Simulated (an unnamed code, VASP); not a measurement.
**ScB2Sb3: VASP beside the unnamed code**

File INCAR:

```
PREC = Accurate
ENCUT = 600
EDIFF = 1E-6
ISMEAR = 0
SIGMA = 0.1
LREAL = False
LASPH = True
NELM = 100
ALGO = Fast
ISIF = 3
LWAVE = False
LCHARG = False
GGA = PE
IBRION = 2
NSW = 100
EDIFFG = -0.01
```

Contents of KPOINTS:

```
regular mesh
0
Gamma
  6 6 6
```

The input POSCAR:

```
ScB2Sb3
1.0
    3.1338993174      1.8093576145      4.6503477704
   -3.1338993174      1.8093576145      4.6503477704
    0.0000000000     -3.6187152290      4.6503477704
Sc B Sb
1 2 3
Direct
    0.0000000000      0.0000000000      0.0000000000
    0.2924134139      0.2924134139      0.2924134139
    0.7075865861      0.7075865861      0.7075865861
    0.0000000000      0.5000000000      0.0000000000
    0.0000000000      0.0000000000      0.5000000000
    0.5000000000      0.0000000000      0.0000000000
```

Input for the unnamed code:

```yaml
crystal:
  lattice:
    - [3.1338993174, 1.8093576145, 4.6503477704]
    - [-3.1338993174, 1.8093576145, 4.6503477704]
    - [0.0, -3.618715229, 4.6503477704]
  atoms:
    - { symbol: Sc, position: [0.0, 0.0, 0.0] }
    - { symbol: B, position: [0.2924134139, 0.2924134139, 0.2924134139] }
    - { symbol: B, position: [0.7075865861, 0.7075865861, 0.7075865861] }
    - { symbol: Sb, position: [0.0, 0.5, 0.0] }
    - { symbol: Sb, position: [0.0, 0.0, 0.5] }
    - { symbol: Sb, position: [0.5, 0.0, 0.0] }
basis:
  ecutwfc: 420
kpoints:
  mp_grid: { grid: [6, 6, 6] }
hamiltonian:
  xc: pbe
scf:
  occupations: { method: gaussian, width: 0.1 }
output:
  forces: true
  stress: true
  eigenvalues: true
relax:
  adjacent_minimum: "off"
  f_tol: 0.01
  max_steps: 80
  cell: { stress_tol: 0.05 }
```

Change from the starting cell: species swapped into the Ho2AlFe3 type (R-3m, No. 166).

Alike in both runs: task relaxation of cell and atoms; functional PBE; k mesh 6 × 6 × 6; occupations gaussian, width 0.1 eV; no spin polarisation.

|  | VASP | unnamed code |
| --- | --- | --- |
| version | VASP 6.6.1 | unnamed code |
| potentials or method | VASP PAW PBE potentials, release 64 (Sc_sv, B, Sb) | scalar-relativistic, plane waves, PAW |
| plane-wave cutoff (eV) | 600 | 420 |
| valence electrons in the cell | 32 | 62 |

|  | VASP | unnamed code | unnamed code less VASP |
| --- | --- | --- | --- |
| gap on the k mesh at the Fermi level, each at its own relaxed structure (eV) | none | none | - |
| relaxed volume (Å³/atom) | 26.50 | 26.48 | -0.020 |
| relaxed length of the cell vector where the two differ most in proportion (Å) | 5.905 | 5.900 | -0.0046 |

A gap of «none» marks a metal or a gap that the smearing closes. VASP's potentials hold 32 valence electrons a cell and the unnamed code's 62, so a difference there can come from the potentials and not from the codes.

Spin-orbit coupling is off throughout.

Time and hardware:

|  | VASP | unnamed code |
| --- | --- | --- |
| wall time | not given | 38 s |
| run on | 1 core | 1 thread |
| processor | virtual AMD Turin | Intel Xeon at 2.7 GHz |
| launch command | `mpirun -np 1 vasp_std > vasp.out` | `dft run input.yaml --threads 1 --pin off --max-ram 2560MiB --backend cpu --events-out ev --progress --plain --runs-dir out` |

Each run was timed once on a shared host, so it is rough. The unnamed code's time covers its whole relaxation, of 4 steps. The unnamed code was a development build.
